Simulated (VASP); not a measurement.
# Nb2As (Fm-3m) in VASP: a series of runs

Runs on Nb2As. Level: PBE. Tasks: single point, relaxation of cell and atoms.

All numbers are computed with VASP 6.6.1; they aren't measurements. Logs are shortened: lines on timing, memory, paths and dates and some standing lists are left out, and cuts for length are marked.

### Step 1. The cell of the first run

Symmetry: Fm-3m, No. 225, cubic system. Conventional cell: a = 6.117 Å, b = 6.117 Å, c = 6.117 Å, α = 90.00°, β = 90.00°, γ = 90.00°. Within 3.5 Å of Nb (site symmetry -43m) lie 4 As at 2.65 Å and 6 Nb at 3.06 Å. As (site symmetry m-3m) has 8 Nb at 2.65 Å within 3.5 Å.

### Step 2. Single point, PBE

INCAR reads:

```
SYSTEM = Nb2As
PREC = Accurate
ENCUT = 520
EDIFF = 1E-6
ISMEAR = 0
SIGMA = 0.1
LREAL = .FALSE.
LASPH = .TRUE.
NELM = 100
ALGO = Normal
ISIF = 2
LWAVE = .FALSE.
LCHARG = .FALSE.
GGA = PE
NBANDS = 22
```

KPOINTS reads:

```
regular mesh
0
G
  14 14 14
  0 0 0
```

POSCAR reads:

```
Nb2As
1.0
    0.0000000000      3.0587110812      3.0587110812
    3.0587110812      0.0000000000      3.0587110812
    3.0587110812      3.0587110812      0.0000000000
Nb As
2 1
Direct
    0.2500000000      0.2500000000      0.2500000000
    0.7500000000      0.7500000000      0.7500000000
    0.5000000000      0.5000000000      0.5000000000
```

Potentials or basis: VASP PAW PBE potentials, release 64 (Nb_sv, As).

Started as:

```console
$ cat potpaw_PBE.64/Nb_sv/POTCAR potpaw_PBE.64/As/POTCAR > POTCAR
$ mpirun -np 1 vasp_std > vasp.out
```

OUTCAR:

```text
SYSTEM = Nb2As
   PREC = Accurate
   ENCUT = 520
   EDIFF = 1E-6
   ISMEAR = 0
   LREAL = .FALSE.
   LASPH = .TRUE.
   NELM = 100
   ISIF = 2
   GGA = PE

 ion  position               nearest neighbor table
   1  0.250  0.250  0.250-   3 2.65   3 2.65   3 2.65   3 2.65
   2  0.750  0.750  0.750-   3 2.65   3 2.65   3 2.65   3 2.65
   3  0.500  0.500  0.500-   1 2.65   1 2.65   2 2.65   2 2.65   2 2.65   2 2.65   1 2.65   1 2.65

  LATTYP: Found a face centered cubic cell.
 ALAT       =     6.1174221624

  Lattice vectors:

 A1 = (   0.0000000000,   3.0587110812,   3.0587110812)
 A2 = (   3.0587110812,   0.0000000000,   3.0587110812)
 A3 = (   3.0587110812,   3.0587110812,   0.0000000000)

Analysis of symmetry for initial positions (statically):
=====================================================================
 Subroutine PRICEL returns:
 Original cell was already a primitive cell.

 Routine SETGRP: Setting up the symmetry group for a
 face centered cubic supercell.

 Subroutine GETGRP returns: Found 48 space group operations
 (whereof 48 operations were pure point group operations)
 out of a pool of 48 trial point group operations.

The static configuration has the point symmetry O_h .

Analysis of symmetry for dynamics (positions and initial velocities):
=====================================================================
 Subroutine PRICEL returns:
 Original cell was already a primitive cell.

 Routine SETGRP: Setting up the symmetry group for a
 face centered cubic supercell.

 Subroutine GETGRP returns: Found 48 space group operations
 (whereof 48 operations were pure point group operations)
 out of a pool of 48 trial point group operations.

The dynamic configuration has the point symmetry O_h .

 Subroutine INISYM returns: Found 48 space group operations
 (whereof 48 operations are pure point group operations),
 and found     1 'primitive' translations

----------------------------------------------------------------------------------------

                                     Primitive cell

  volume of cell :      57.2328

  direct lattice vectors                    reciprocal lattice vectors
     0.000000000  3.058711081  3.058711081    -0.163467548  0.163467548  0.163467548
     3.058711081  0.000000000  3.058711081     0.163467548 -0.163467548  0.163467548
     3.058711081  3.058711081  0.000000000     0.163467548  0.163467548 -0.163467548

  length of vectors
     4.325670694  4.325670694  4.325670694     0.283134098  0.283134098  0.283134098

  position of ions in fractional coordinates (direct lattice)
     0.250000000  0.250000000  0.250000000
     0.750000000  0.750000000  0.750000000
     0.500000000  0.500000000  0.500000000

  ion indices of the primitive-cell ions
   primitive index   ion index
                 1           1
                 2           2
                 3           3

----------------------------------------------------------------------------------------

 KPOINTS: regular mesh

Automatic generation of k-mesh.
 Grid dimensions read from file:
 generate k-points for:   14   14   14

 Generating k-lattice:

  Cartesian coordinates                     Fractional coordinates (reciprocal lattice)
    -0.011676253  0.011676253  0.011676253     0.071428571  0.000000000  0.000000000
     0.011676253 -0.011676253  0.011676253     0.000000000  0.071428571  0.000000000
     0.011676253  0.011676253 -0.011676253     0.000000000  0.000000000  0.071428571

  Length of vectors
     0.020223864  0.020223864  0.020223864

  Shift w.r.t. Gamma in fractional coordinates (k-lattice)
     0.000000000  0.000000000  0.000000000

 Subroutine IBZKPT returns following result:
 ===========================================

 Found    104 irreducible k-points:

 Following reciprocal coordinates:
            Coordinates               Weight
  0.000000  0.000000  0.000000      1.000000
  0.071429  0.000000  0.000000      8.000000
  0.142857  0.000000  0.000000      8.000000
  0.214286  0.000000  0.000000      8.000000
  0.285714  0.000000  0.000000      8.000000
  0.357143  0.000000  0.000000      8.000000
[... 16 lines left out ...]
  0.214286  0.142857  0.000000     24.000000
  0.285714  0.142857  0.000000     24.000000
 [... further k-points ...]
   k-points           NKPTS =    104   k-points in BZ     NKDIM =    104   number of bands    NBANDS=     22
   number of dos      NEDOS =    301   number of ions     NIONS =      3
   total plane-waves  NPLWV =  32768
   dimension x,y,z NGX =    32 NGY =   32 NGZ =   32
   dimension x,y,z NGXF=    64 NGYF=   64 NGZF=   64
   ions per type =               2   1
   NGX,Y,Z   is equivalent  to a cutoff of  12.30, 12.30, 12.30 a.u.
   NGXF,Y,Z  is equivalent  to a cutoff of  24.60, 24.60, 24.60 a.u.
 SYSTEM =  Nb2As
   PREC   = accura    normal or accurate (medium, high low for compatibility)
   ISTART =      0    job   : 0-new  1-cont  2-samecut
   ICHARG =      2    charge: 1-file 2-atom 10-const
   ISPIN  =      1    spin polarized calculation?
   LNONCOLLINEAR =      F non collinear calculations
   LSORBIT =      F    spin-orbit coupling
   LASPH  =      T    aspherical Exc in radial PAW
   ENCUT  =  520.0 eV  38.22 Ry    6.18 a.u.   8.04  8.04  8.04*2*pi/ulx,y,z
   NELM   =    100;   NELMIN=  2; NELMDL= -5     # of ELM steps
   EDIFF  = 0.1E-05   stopping-criterion for ELM
   LREAL  =      F    real-space projection
   EDIFFG = 0.1E-04   stopping-criterion for IOM
   NSW    =      0    number of steps for IOM
   IBRION =     -1    ionic relax: 0-MD 1-quasi-New 2-CG
   NFREE  =      0    steps in history (QN), initial steepest desc. (CG)
   ISIF   =      2    stress and relaxation
   ISYM   =      2    0-nonsym 1-usesym 2-fastsym
   POTIM  = 0.5000    time-step for ionic-motion
   TEBEG  =    0.0;   TEEND  =   0.0 temperature during run
   PSTRESS=    0.0 pullay stress
   NELECT =      31.0000    total number of electrons
   NUPDOWN=      -1.0000    fix difference up-down
   EMIN   =  10.00;   EMAX   =-10.00  energy-range for DOS
   EFERMI =   0.00;   METHOD = LEGACY
   ISMEAR =     0;   SIGMA  =   0.10  broadening in eV -4-tet -1-fermi 0-gaus
   EFERMI_NEDOS =   21; number of points for ismear=-14 and -15
   IALGO  =     38    algorithm
   IMIX   =      4    mixing-type and parameters
     AMIX     =   0.40;   BMIX     =  1.00
     AMIX_MAG =   1.60;   BMIX_MAG =  1.00
  volume/ion in A,a.u.               =      19.08       128.74
  Fermi-wavevector in a.u.,A,eV,Ry     =   1.334485  2.521810 24.229928  1.780849
  Thomas-Fermi vector in A             =   2.463263
   LORBIT       =      0    0 simple, 1 ext, 2 COOP (PROOUT), +10 PAW based schemes
   GGA     = PE    functional components
   LHFCALC =     F    Hartree Fock is set to
   AEXX    =    0.0000 exact exchange contribution
   IVDW    =     0    specifies the selected vdW correction
   LEPSILON=     F    determine dielectric tensor
   LRPA    =     F    only Hartree local field effects (RPA)
 non-spin polarized calculation
 Gauss-broadening in eV      SIGMA  =   0.10
  energy-cutoff  :      520.00
  volume of cell :       57.23
 maximum number of plane-waves:      1572
   NGX = 17   NGY = 17   NGZ = 17

 number of electron      31.0000001 magnetization

 Free energy of the ion-electron system (eV)
  ---------------------------------------------------
  ext. energy  EPLUGINS =         0.00000000
  ---------------------------------------------------
  free energy    TOTEN  =       -25.07520531 eV

  energy without entropy =      -25.06002812  energy(sigma->0) =      -25.06761671

 E-fermi :   9.8171     XC(G=0): -11.5447

 val. band max:        9.8113636007   @ k =   0.5000   0.0000   0.0000
 cond. band min:       9.8174752270   @ k =  -0.2857   0.4286   0.1429
 fundamental gap:      0.0061116264
 Fermi energy:         9.8171422173

 k-point     1 :       0.0000    0.0000    0.0000
  band No.  band energies     occupation
      1     -45.4743      2.00000
      2     -45.3259      2.00000
      3     -21.7018      2.00000
      4     -21.7018      2.00000
      5     -21.7018      2.00000
      6     -21.3114      2.00000
[... 14 lines left out ...]
     21      14.4323      0.00000
     22      14.4323      0.00000

 k-point     2 :       0.0714    0.0000    0.0000
  band No.  band energies     occupation
      1     -45.4724      2.00000
      2     -45.3277      2.00000
      3     -21.6989      2.00000
      4     -21.6974      2.00000
      5     -21.6974      2.00000
      6     -21.3185      2.00000
[... 14 lines left out ...]
     21      14.4293      0.00000
     22      14.4730      0.00000

 k-point     3 :       0.1429    0.0000    0.0000
  band No.  band energies     occupation
      1     -45.4667      2.00000
      2     -45.3331      2.00000
      3     -21.6898      2.00000
      4     -21.6845      2.00000
      5     -21.6845      2.00000
      6     -21.3392      2.00000
[... 14 lines left out ...]
     21      13.8829      0.00000
     22      14.5973      0.00000

 k-point     4 :       0.2143    0.0000    0.0000
  band No.  band energies     occupation
      1     -45.4577      2.00000
      2     -45.3416      2.00000
      3     -21.6746      2.00000
      4     -21.6633      2.00000
      5     -21.6633      2.00000
      6     -21.3712      2.00000
[... 14 lines left out ...]
     21      12.9062      0.00000
     22      14.7609      0.00000

 k-point     5 :       0.2857    0.0000    0.0000
  band No.  band energies     occupation
      1     -45.4457      2.00000
      2     -45.3531      2.00000
      3     -21.6529      2.00000
      4     -21.6347      2.00000
      5     -21.6347      2.00000
      6     -21.4113      2.00000
[... 417 lines left out ...]
 k-point    22 :       0.1429    0.1429    0.0000
  band No.  band energies     occupation
      1     -45.4647      2.00000
      2     -45.3349      2.00000
      3     -21.7172      2.00000
      4     -21.7172      2.00000
      5     -21.6119      2.00000
      6     -21.4213      2.00000
[... 14 lines left out ...]
     21      13.9749      0.00000
     22      14.2774      0.00000

 k-point    23 :       0.2143    0.1429    0.0000
  band No.  band energies     occupation
      1     -45.4586      2.00000
      2     -45.3406      2.00000
      3     -21.7204      2.00000
      4     -21.7193      2.00000
      5     -21.5680      2.00000
      6     -21.4742      2.00000
[... 14 lines left out ...]
     21      13.4435      0.00000
     22      13.7617      0.00000

 k-point    24 :       0.2857    0.1429    0.0000
  band No.  band energies     occupation
      1     -45.4495      2.00000
      2     -45.3492      2.00000
      3     -21.7156      2.00000
      4     -21.7115      2.00000
      5     -21.5293      2.00000
      6     -21.5216      2.00000
[... 14 lines left out ...]
     21      12.8838      0.00000
     22      13.5741      0.00000

 [... further k-points ...]
[... 5 lines left out ...]
  --------------------------------------------------------------------------------------
  -------------------------------------------------------------------------------------
  Total       -0.0092022     -0.0092022     -0.0092022      0.0000000     -0.0000000      0.0000000
  in kB       -0.2576058     -0.2576058     -0.2576058      0.0000000     -0.0000000      0.0000000
  external PRESSURE =      -0.2576058 kB  Pullay stress =       0.0000000 kB

 VOLUME and BASIS-vectors are now :
 -----------------------------------------------------------------------------
  energy-cutoff  :      520.00
  volume of cell :       57.23
      direct lattice vectors                 reciprocal lattice vectors
     0.000000000  3.058711081  3.058711081    -0.163467548  0.163467548  0.163467548
     3.058711081  0.000000000  3.058711081     0.163467548 -0.163467548  0.163467548
     3.058711081  3.058711081  0.000000000     0.163467548  0.163467548 -0.163467548

 POSITION                                       TOTAL-FORCE (eV/Angst)
 -----------------------------------------------------------------------------------
      1.52936      1.52936      1.52936         0.000000      0.000000      0.000000
      4.58807      4.58807      4.58807        -0.000000     -0.000000     -0.000000
      3.05871      3.05871      3.05871         0.000000      0.000000     -0.000000
 -----------------------------------------------------------------------------------
    total drift:                               -0.000000     -0.000000      0.000000

  FREE ENERGIE OF THE ION-ELECTRON SYSTEM (eV)
  ---------------------------------------------------
  free  energy   TOTEN  =       -25.0752053051 eV

  energy  without entropy=      -25.0600281248  energy(sigma->0) =      -25.06761671
```

It took 72 s on 1 thread of Intel Xeon Platinum 8375C at 2.90GHz (Ice Lake), shared host; peak memory 0.26 GiB.

What came out:

- Free energy: -25.0752 eV
- Pressure: 0.0 GPa

### Step 3. Relaxation of cell and atoms, PBE

INCAR reads:

```
PREC = Accurate ; ENCUT = 600
EDIFF = 1E-7 ; ISMEAR = 0
SIGMA = 0.1 ; LREAL = False
LASPH = True ; NELM = 100
ALGO = Normal ; ISIF = 3
LWAVE = False ; LCHARG = False
GGA = PE ; IBRION = 2
NSW = 100 ; EDIFFG = -0.01
```

KPOINTS reads:

```
regular mesh
0
Gamma
  14 14 14
```

POSCAR reads:

```
Nb2As
1.0
    0.0000000000      3.0597373805      3.0597373805
    3.0597373805      0.0000000000      3.0597373805
    3.0597373805      3.0597373805      0.0000000000
Nb As
2 1
Direct
    0.2500000000      0.2500000000      0.2500000000
    0.7500000000      0.7500000000      0.7500000000
    0.5000000000      0.5000000000      0.5000000000
```

Potentials or basis: VASP PAW PBE potentials, release 64 (Nb_sv, As).

Started as:

```console
$ cat potpaw_PBE.64/Nb_sv/POTCAR potpaw_PBE.64/As/POTCAR > POTCAR
$ mpirun -np 1 vasp_std > vasp.out
```

Wall time 6.7 min (1 thread of Intel Xeon Platinum 8375C at 2.90GHz (Ice Lake), shared host); peak memory 0.28 GiB.

It converged, with:

```yaml
Free_energy: -25.0750 eV
Relaxed_volume: 19.08 Å³/atom
Relaxed_cell: a = 4.326 Å, b = 4.326 Å, c = 4.326 Å, α = 60.00°, β = 60.00°, γ = 60.00°
Space_group_after_relaxing_to_0.05_Å: Fm-3m (No. 225)
Energy_gained_by_relaxing: 0.0 meV/atom
Ionic_steps: 3
Pressure_after_relaxing: 0.0 GPa
```

Final structure:
```
Nb As
1.0
     0.00000    3.05862    3.05862
     3.05862    0.00000    3.05862
     3.05862    3.05862    0.00000
Nb As
2 1
Direct
  0.25000 0.25000 0.25000
  0.75000 0.75000 0.75000
  0.50000 0.50000 0.50000
```

Levels at points of the mesh, in eV from the Fermi level:
```csv
k point,band 12,band 13,band 14,band 15,band 16,band 17,band 18,band 19
"(0.00, 0.00, 0.00)",-5.39,-2.95,-2.95,-0.16,2.23,2.23,2.23,4.17
"(0.50, 0.00, 0.00)",-4.45,-1.16,-1.16,-0.62,-0.01,-0.01,0.03,0.03
"(0.50, 0.50, 0.00)",-3.53,-2.78,-2.20,-2.13,0.43,0.43,0.99,0.99
```
